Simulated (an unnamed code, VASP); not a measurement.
## One calculation of AlP, two programs

Contents of INCAR:

```
SYSTEM = AlP
  PREC = Accurate
  ENCUT = 500
  EDIFF = 1E-7
  ISMEAR = 0
  SIGMA = 0.1
  LREAL = .False.
  LASPH = .True.
  NELM = 120
  ALGO = Normal
  ISIF = 3
  LWAVE = .False.
  LCHARG = .False.
  GGA = PE
  IBRION = 2
  NSW = 80
  EDIFFG = -0.05
  GGA_COMPAT = .False.
  NELMIN = 4
```

Contents of KPOINTS:

```
Automatic mesh
0
Gamma
  8 8 8
  0 0 0
```

File POSCAR:

```
AlP
1.0
    0.0000000000      2.4599111254      2.4599111254
    2.4599111254      0.0000000000      2.4599111254
    2.4599111254      2.4599111254      0.0000000000
Al P
1 1
Direct
    0.0000000000      0.0000000000      0.0000000000
    0.7500000000      0.7500000000      0.7500000000
```

Input for the unnamed code:

```yaml
crystal:
  lattice:
    - [0.0, 2.4599111254, 2.4599111254]
    - [2.4599111254, 0.0, 2.4599111254]
    - [2.4599111254, 2.4599111254, 0.0]
  atoms:
    - { symbol: Al, position: [0.0, 0.0, 0.0] }
    - { symbol: P, position: [0.75, 0.75, 0.75] }
basis:
  ecutwfc: 420
kpoints:
  mp_grid: { grid: [8, 8, 8] }
hamiltonian:
  xc: pbe
scf:
  occupations: { method: gaussian, width: 0.1 }
output:
  forces: true
  stress: true
  eigenvalues: true
relax:
  adjacent_minimum: "off"
  f_tol: 0.05
  max_steps: 60
  cell: { stress_tol: 0.5 }
```

Alike in both runs: task relaxation of cell and atoms; functional PBE; k mesh 8 × 8 × 8; occupations gaussian, width 0.1 eV; no spin polarisation.

|  | VASP | unnamed code |
| --- | --- | --- |
| version | VASP 6.6.1 | unnamed code |
| potentials or method | VASP PAW PBE potentials, release 64 (Al, P), cutoff 500 eV | scalar-relativistic, plane waves, PAW |
| valence electrons in the cell | 8 | 8 |

VASP gave:

- gap on the k mesh at the Fermi level, each at its own relaxed structure (eV): 1.63
- relaxed volume (Å³/atom): 20.94
- relaxed cell length with the largest relative difference (Å): 3.898

Problem. What did the unnamed code give for the same quantities?

Solution. gap on the k mesh at the Fermi level, each at its own relaxed structure (eV): 1.63; relaxed volume (Å³/atom): 20.88; relaxed cell length with the largest relative difference (Å): 3.894.

Noted on VASP's run: the volume moved by over 15 %.

Cost of the runs:

- unnamed code: 7.6 s of wall time on 1 thread of an Arm Neoverse V2, started by `dft run input.yaml --threads 1 --pin off --max-ram 2560MiB --backend cpu --events-out ev --progress --plain --runs-dir out`.

Each time is that of a single run on a shared host, so it is rough. The unnamed code's time covers its whole relaxation, of 8 steps. The unnamed code was a development build. These times show the scale of the cost.
